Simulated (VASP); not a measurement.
# W (P6_3/mmc) in VASP: single point with PBE

Aim: the single point of W with PBE.

Program: VASP 6.6.1. These are calculated values, not measurements. Logs are shortened: lines on timing, memory, paths and dates and some standing lists are left out, and cuts for length are marked.

**1. The cell of the first run**

Symmetry: P6_3/mmc, No. 194, hexagonal system. The conventional cell has a = 2.768 Å, b = 2.768 Å, c = 4.961 Å, α = 90.00°, β = 90.00°, γ = 120.00°. Within 3.6 Å of W (site symmetry -6m2) lie 12 W at 2.77 to 2.95 Å.

This isn't the form of W at room conditions, which is bcc.

**2. Single point, PBE**

INCAR

```
PREC     = Accurate       # precision mode
ENCUT    = 500            # plane-wave cutoff, eV
EDIFF    = 1E-6           # SCF threshold, eV
ISMEAR   = 0              # smearing method
SIGMA    = 0.05           # smearing width, eV
LREAL    = F              # projectors in reciprocal space
LASPH    = T              # aspherical terms in the spheres
NELM     = 120            # most SCF steps
ALGO     = Normal         # electronic algorithm
ISIF     = 2              # what is computed and relaxed
LWAVE    = F              # write WAVECAR
LCHARG   = T              # write CHGCAR
GGA      = PE             # functional
LELF     = T              # ELF
LVHAR    = T            
NBANDS   = 21             # bands
GGA_COMPAT= F
```

KPOINTS

```
regular mesh
0
Gamma
  8 8 4
```

POSCAR

```
W
1.0
    2.7677845582      0.0000000000      0.0000000000
   -1.3838922791      2.3969717396      0.0000000000
    0.0000000000      0.0000000000      4.9614440460
W
2
Direct
    0.3333333333      0.6666666667      0.7500000000
    0.6666666667      0.3333333333      0.2500000000
```

Potentials or basis: VASP PAW PBE potentials, release 64 (W_sv).

Launch:

```bash
$ cat potpaw_PBE.64/W_sv/POTCAR > POTCAR
$ mpirun -np 1 vasp_std > vasp.out
```

OUTCAR:

```text
PREC = Accurate
   ENCUT = 500
   EDIFF = 1E-6
   ISMEAR = 0
   LREAL = F
   LASPH = T
   NELM = 120
   ISIF = 2
   GGA = PE

 ion  position               nearest neighbor table
   1  0.333  0.667  0.750-   2 2.95   2 2.95   2 2.95   2 2.95   2 2.95   2 2.95
   2  0.667  0.333  0.250-   1 2.95   1 2.95   1 2.95   1 2.95   1 2.95   1 2.95

  LATTYP: Found a hexagonal cell.
 ALAT       =     2.7677845582
 C/A-ratio  =     1.7925687284

  Lattice vectors:

 A1 = (   2.7677845582,   0.0000000000,   0.0000000000)
 A2 = (  -1.3838922791,   2.3969717396,   0.0000000000)
 A3 = (   0.0000000000,   0.0000000000,   4.9614440460)

Analysis of symmetry for initial positions (statically):
=====================================================================
 Subroutine PRICEL returns:
 Original cell was already a primitive cell.

 Routine SETGRP: Setting up the symmetry group for a
 hexagonal supercell.

 Subroutine GETGRP returns: Found 24 space group operations
 (whereof 12 operations were pure point group operations)
 out of a pool of 24 trial point group operations.

The static configuration has the point symmetry D_3d.
 The point group associated with its full space group is D_6h.

Analysis of symmetry for dynamics (positions and initial velocities):
=====================================================================
 Subroutine PRICEL returns:
 Original cell was already a primitive cell.

 Routine SETGRP: Setting up the symmetry group for a
 hexagonal supercell.

 Subroutine GETGRP returns: Found 24 space group operations
 (whereof 12 operations were pure point group operations)
 out of a pool of 24 trial point group operations.

The dynamic configuration has the point symmetry D_3d.
 The point group associated with its full space group is D_6h.

 Subroutine INISYM returns: Found 24 space group operations
 (whereof 12 operations are pure point group operations),
 and found     1 'primitive' translations

----------------------------------------------------------------------------------------

                                     Primitive cell

  volume of cell :      32.9157

  direct lattice vectors                    reciprocal lattice vectors
     2.767784558  0.000000000  0.000000000     0.361299797  0.208596535  0.000000000
    -1.383892279  2.396971740  0.000000000     0.000000000  0.417193071  0.000000000
     0.000000000  0.000000000  4.961444046     0.000000000  0.000000000  0.201554223

  length of vectors
     2.767784558  2.767784558  4.961444046     0.417193071  0.417193071  0.201554223

  position of ions in fractional coordinates (direct lattice)
     0.333333333  0.666666667  0.750000000
     0.666666667  0.333333333  0.250000000

  ion indices of the primitive-cell ions
   primitive index   ion index
                 1           1
                 2           2

----------------------------------------------------------------------------------------

 KPOINTS: regular mesh

Automatic generation of k-mesh.
 Grid dimensions read from file:
 generate k-points for:    8    8    4

 Generating k-lattice:

  Cartesian coordinates                     Fractional coordinates (reciprocal lattice)
     0.045162475  0.026074567  0.000000000     0.125000000  0.000000000  0.000000000
     0.000000000  0.052149134  0.000000000     0.000000000  0.125000000  0.000000000
     0.000000000  0.000000000  0.050388556     0.000000000  0.000000000  0.250000000

  Length of vectors
     0.052149134  0.052149134  0.050388556

  Shift w.r.t. Gamma in fractional coordinates (k-lattice)
     0.000000000  0.000000000  0.000000000

 Subroutine IBZKPT returns following result:
 ===========================================

 Found     30 irreducible k-points:

 Following reciprocal coordinates:
            Coordinates               Weight
  0.000000  0.000000  0.000000      1.000000
  0.125000  0.000000  0.000000      6.000000
  0.250000  0.000000  0.000000      6.000000
  0.375000  0.000000  0.000000      6.000000
  0.500000  0.000000  0.000000      3.000000
  0.125000  0.125000  0.000000      6.000000
[... 16 lines left out ...]
  0.250000  0.000000  0.500000      6.000000
  0.375000  0.000000  0.500000      6.000000
 [... further k-points ...]
   k-points           NKPTS =     30   k-points in BZ     NKDIM =     30   number of bands    NBANDS=     21
   number of dos      NEDOS =    301   number of ions     NIONS =      2
   total plane-waves  NPLWV =  14400
   dimension x,y,z NGX =    20 NGY =   20 NGZ =   36
   dimension x,y,z NGXF=    40 NGYF=   40 NGZF=   72
   ions per type =               2
   NGX,Y,Z   is equivalent  to a cutoff of  12.01, 12.01, 12.06 a.u.
   NGXF,Y,Z  is equivalent  to a cutoff of  24.03, 24.03, 24.13 a.u.
 SYSTEM =  unknown system
   PREC   = accura    normal or accurate (medium, high low for compatibility)
   ISTART =      0    job   : 0-new  1-cont  2-samecut
   ICHARG =      2    charge: 1-file 2-atom 10-const
   ISPIN  =      1    spin polarized calculation?
   LNONCOLLINEAR =      F non collinear calculations
   LSORBIT =      F    spin-orbit coupling
   LASPH  =      T    aspherical Exc in radial PAW
   ENCUT  =  500.0 eV  36.75 Ry    6.06 a.u.   5.05  5.05  9.05*2*pi/ulx,y,z
   NELM   =    120;   NELMIN=  2; NELMDL= -5     # of ELM steps
   EDIFF  = 0.1E-05   stopping-criterion for ELM
   LREAL  =      F    real-space projection
   EDIFFG = 0.1E-04   stopping-criterion for IOM
   NSW    =      0    number of steps for IOM
   IBRION =     -1    ionic relax: 0-MD 1-quasi-New 2-CG
   NFREE  =      0    steps in history (QN), initial steepest desc. (CG)
   ISIF   =      2    stress and relaxation
   ISYM   =      2    0-nonsym 1-usesym 2-fastsym
   POTIM  = 0.5000    time-step for ionic-motion
   TEBEG  =    0.0;   TEEND  =   0.0 temperature during run
   PSTRESS=    0.0 pullay stress
   NELECT =      28.0000    total number of electrons
   NUPDOWN=      -1.0000    fix difference up-down
   EMIN   =  10.00;   EMAX   =-10.00  energy-range for DOS
   EFERMI =   0.00;   METHOD = LEGACY
   ISMEAR =     0;   SIGMA  =   0.05  broadening in eV -4-tet -1-fermi 0-gaus
   EFERMI_NEDOS =   21; number of points for ismear=-14 and -15
   IALGO  =     38    algorithm
   IMIX   =      4    mixing-type and parameters
     AMIX     =   0.40;   BMIX     =  1.00
     AMIX_MAG =   1.60;   BMIX_MAG =  1.00
  volume/ion in A,a.u.               =      16.46       111.06
  Fermi-wavevector in a.u.,A,eV,Ry     =   1.551171  2.931289 32.737416  2.406132
  Thomas-Fermi vector in A             =   2.655729
   LORBIT       =      0    0 simple, 1 ext, 2 COOP (PROOUT), +10 PAW based schemes
   GGA     = PE    functional components
   LHFCALC =     F    Hartree Fock is set to
   AEXX    =    0.0000 exact exchange contribution
   IVDW    =     0    specifies the selected vdW correction
   LEPSILON=     F    determine dielectric tensor
   LRPA    =     F    only Hartree local field effects (RPA)
 non-spin polarized calculation
 Gauss-broadening in eV      SIGMA  =   0.05
  energy-cutoff  :      500.00
  volume of cell :       32.92
 maximum number of plane-waves:       850
   NGX = 11   NGY = 11   NGZ = 19

 number of electron      28.0000008 magnetization

 Free energy of the ion-electron system (eV)
  ---------------------------------------------------
  ext. energy  EPLUGINS =         0.00000000
  ---------------------------------------------------
  free energy    TOTEN  =       -24.90616759 eV

  energy without entropy =      -24.90236281  energy(sigma->0) =      -24.90426520

 E-fermi :  10.6737     XC(G=0): -13.4058

 val. band max:       10.6540359549   @ k =   0.1250   0.0000   0.2500
 cond. band min:      10.6849975679   @ k =   0.3750   0.0000   0.0000
 fundamental gap:      0.0309616130
 Fermi energy:        10.6736944060

 k-point     1 :       0.0000    0.0000    0.0000
  band No.  band energies     occupation
      1     -63.1994      2.00000
      2     -63.1311      2.00000
      3     -27.9147      2.00000
      4     -27.0234      2.00000
      5     -26.8094      2.00000
      6     -26.8094      2.00000
[... 13 lines left out ...]
     20      14.8484      0.00000
     21      19.2561      0.00000

 k-point     2 :       0.1250    0.0000    0.0000
  band No.  band energies     occupation
      1     -63.1820      2.00000
      2     -63.1182      2.00000
      3     -27.8605      2.00000
      4     -27.0291      2.00000
      5     -26.9874      2.00000
      6     -26.9005      2.00000
[... 13 lines left out ...]
     20      16.2113      0.00000
     21      19.1223      0.00000

 k-point     3 :       0.2500    0.0000    0.0000
  band No.  band energies     occupation
      1     -63.1390      2.00000
      2     -63.0881      2.00000
      3     -27.7176      2.00000
      4     -27.4077      2.00000
      5     -27.3136      2.00000
      6     -27.0540      2.00000
[... 13 lines left out ...]
     20      18.5017      0.00000
     21      18.5843      0.00000

 k-point     4 :       0.3750    0.0000    0.0000
  band No.  band energies     occupation
      1     -63.0935      2.00000
      2     -63.0601      2.00000
      3     -27.8136      2.00000
      4     -27.7016      2.00000
      5     -27.5420      2.00000
      6     -27.1101      2.00000
[... 13 lines left out ...]
     20      18.3756      0.00000
     21      20.4190      0.00000

 k-point     5 :       0.5000    0.0000    0.0000
  band No.  band energies     occupation
      1     -63.0726      2.00000
      2     -63.0503      2.00000
      3     -27.9773      2.00000
      4     -27.8564      2.00000
      5     -27.4431      2.00000
      6     -27.1591      2.00000
[... 13 lines left out ...]
     20      17.5829      0.00000
     21      21.1365      0.00000

 k-point     6 :       0.1250    0.1250    0.0000
  band No.  band energies     occupation
      1     -63.1518      2.00000
      2     -63.0968      2.00000
      3     -27.7617      2.00000
      4     -27.2446      2.00000
      5     -27.2080      2.00000
      6     -27.0445      2.00000
[... 13 lines left out ...]
     20      18.0751      0.00000
     21      18.7808      0.00000

 k-point     7 :       0.2500    0.1250    0.0000
  band No.  band energies     occupation
      1     -63.1073      2.00000
      2     -63.0679      2.00000
      3     -27.6215      2.00000
      4     -27.5999      2.00000
      5     -27.5519      2.00000
      6     -27.0917      2.00000
[... 13 lines left out ...]
     20      18.5966      0.00000
     21      20.3775      0.00000
[... 291 lines left out ...]
      1     -63.0540      2.00000
      2     -63.0474      2.00000
      3     -27.7903      2.00000
      4     -27.7193      2.00000
      5     -27.4985      2.00000
      6     -27.3859      2.00000
[... 13 lines left out ...]
     20      18.6605      0.00000
     21      20.8051      0.00000

 k-point    21 :       0.0000    0.0000    0.5000
  band No.  band energies     occupation
      1     -63.1653      2.00000
      2     -63.1653      2.00000
      3     -27.4820      2.00000
      4     -27.4820      2.00000
      5     -26.7650      2.00000
      6     -26.7650      2.00000
[... 13 lines left out ...]
     20      14.0822      0.00000
     21      23.2015      0.00000

 k-point    22 :       0.1250    0.0000    0.5000
  band No.  band energies     occupation
      1     -63.1502      2.00000
      2     -63.1502      2.00000
      3     -27.4710      2.00000
      4     -27.4710      2.00000
      5     -26.9279      2.00000
      6     -26.9279      2.00000
[... 13 lines left out ...]
     20      13.9934      0.00000
     21      23.8452      0.00000

 k-point    23 :       0.2500    0.0000    0.5000
  band No.  band energies     occupation
      1     -63.1136      2.00000
      2     -63.1136      2.00000
      3     -27.5368      2.00000
      4     -27.5368      2.00000
      5     -27.2130      2.00000
      6     -27.2130      2.00000
[... 13 lines left out ...]
     20      13.9869      0.00000
     21      23.5863      0.00000

 k-point    24 :       0.3750    0.0000    0.5000
  band No.  band energies     occupation
      1     -63.0768      2.00000
      2     -63.0768      2.00000
      3     -27.8357      2.00000
      4     -27.8357      2.00000
      5     -27.2452      2.00000
      6     -27.2452      2.00000
[... 13 lines left out ...]
     20      15.2680      0.00000
     21      22.3727      0.00000

 [... further k-points ...]

------------------------ aborting loop because EDIFF is reached ----------------------------------------

  FORCE on cell =-STRESS in cart. coord.  units (eV):
  Direction    XX          YY          ZZ          XY          YZ          ZX
  --------------------------------------------------------------------------------------
  -------------------------------------------------------------------------------------
  Total        0.1649564      0.1649564      0.0420121      0.0000000     -0.0000000      0.0000000
  in kB        8.0292780      8.0292780      2.0449437      0.0000000     -0.0000000      0.0000000
  external PRESSURE =       6.0344999 kB  Pullay stress =       0.0000000 kB

 VOLUME and BASIS-vectors are now :
 -----------------------------------------------------------------------------
  energy-cutoff  :      500.00
  volume of cell :       32.92
      direct lattice vectors                 reciprocal lattice vectors
     2.767784558  0.000000000  0.000000000     0.361299797  0.208596535  0.000000000
    -1.383892279  2.396971740  0.000000000     0.000000000  0.417193071  0.000000000
     0.000000000  0.000000000  4.961444046     0.000000000  0.000000000  0.201554223

 POSITION                                       TOTAL-FORCE (eV/Angst)
 -----------------------------------------------------------------------------------
     -0.00000      1.59798      3.72108        -0.000000      0.000000      0.000000
      1.38389      0.79899      1.24036         0.000000     -0.000000      0.000000
 -----------------------------------------------------------------------------------
    total drift:                               -0.000000      0.000000     -0.000000

  FREE ENERGIE OF THE ION-ELECTRON SYSTEM (eV)
  ---------------------------------------------------
  free  energy   TOTEN  =       -24.9061675885 eV

  energy  without entropy=      -24.9023628104  energy(sigma->0) =      -24.90426520
```

Wall time 12 s (1 thread of Intel Xeon 8481C, shared host); peak memory 0.15 GiB.

What came out:

```yaml
Free_energy: -24.9062 eV
Pressure: 0.6 GPa
Band_gap_on_the_k_mesh: zero (bands 14 and 15 overlap by 1.67 eV)
```

Stress tensor (GPa, compression positive):
```
0.80 0.00 0.00
0.00 0.80 0.00
0.00 0.00 0.20
```

Caveat: spin-orbit coupling is left out, which moves the levels of the heavy elements.

The gap in the log of VASP goes by the Fermi energy; the results here count the filled bands.